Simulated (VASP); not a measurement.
SiF, 4 atoms in the cell. The structure is trigonal, space group P-3m1 (No. 164). Conventional cell: a = 3.918 Å, b = 3.918 Å, c = 6.046 Å, α = 90.00°, β = 90.00°, γ = 120.00°. Si (site symmetry 3m) has 1 F at 1.61 Å within 2.1 Å. F (site symmetry 3m) has 1 Si at 1.61 Å within 2.1 Å. 

| Property | Result |
| --- | --- |
| Program | VASP 6.6.1 |
| Task | relaxation of shape and atoms at fixed volume |
| Functional | PBE |
| Potentials or basis | VASP PAW PBE potentials, release 64 (Si, F) |
| Cutoff | 600 eV |
| k mesh | 12 × 12 × 6 |
| Occupations | gaussian, width 0.02 eV |
| Spin | no spin polarisation |
| Dipole correction | no |
| Further INCAR settings | ALGO = Normal; EDIFF = 1e-06; IBRION = 2; EDIFFG = -0.01; NSW = 50; ISIF = 4 |

Potentials or basis: VASP PAW PBE potentials, release 64 (Si, F).

Run with:

```sh
$ cat potpaw_PBE.64/Si/POTCAR potpaw_PBE.64/F/POTCAR > POTCAR
$ mpirun -np 1 vasp_std > vasp.out
```

Hardware: 1 thread of AMD EPYC 9R45 (Zen 5), with other jobs on the host.

Q: Estimate the wall time of this run.

A: It took 6.6 min on 1 thread of AMD EPYC 9R45 (Zen 5), on a shared host, peak memory 0.26 GiB. Counts: scf iterations 76, k points 100, ion steps 11.
